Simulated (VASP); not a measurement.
Input of a VASP 6.6.1 run:

Contents of INCAR:

```
SYSTEM = BP
PREC = Accurate
ENCUT = 500
EDIFF = 1E-6
ISMEAR = 0
SIGMA = 0.01
LREAL = .False.
LASPH = .True.
NELM = 120
ALGO = Normal
ISIF = 2
LWAVE = .False.
LCHARG = .True.
GGA = PS
LELF = .True.
LVHAR = .True.
NBANDS = 11
GGA_COMPAT = .False.
```

File KPOINTS:

```
regular mesh
0
Gamma
  6 6 6
  0 0 0
```

The input POSCAR:

```
BP
1.0
   -0.0182084199      2.2645275338      2.2645275338
    2.2645275338     -0.0182084199      2.2645275338
    2.2645275338      2.2645275338     -0.0182084199
B P
1 1
Direct
   -0.0003498356     -0.0003498356     -0.0003498356
    0.2503498356      0.2503498356      0.2503498356
```

Potentials or basis: VASP PAW PBE potentials, release 64 (B, P).

Run with:

```sh
$ cat potpaw_PBE.64/B/POTCAR potpaw_PBE.64/P/POTCAR > POTCAR
$ mpirun -np 1 vasp_std > vasp.out
```

**Question.** Estimate the pressure.

**Answer.** -2.7 GPa.

**Question.** Predict the band gap on the k mesh.

**Answer.** 1.14 eV, indirect (least direct gap 3.21 eV).

Stress tensor (GPa, compression positive):
```
-2.68  1.45  1.45
 1.45 -2.68  1.45
 1.45  1.45 -2.68
```

Caveat: the PAW data sets were made with another functional, which shifts forces and pressure a little. A hybrid or GW would open this gap; PBEsol tends to underestimate it.

The PBEsol single point behind this (2 atoms in its input) took 6.5 s of wall time on one MPI rank of Intel Xeon 8259CL. The host was shared with other jobs, which can slow a run.
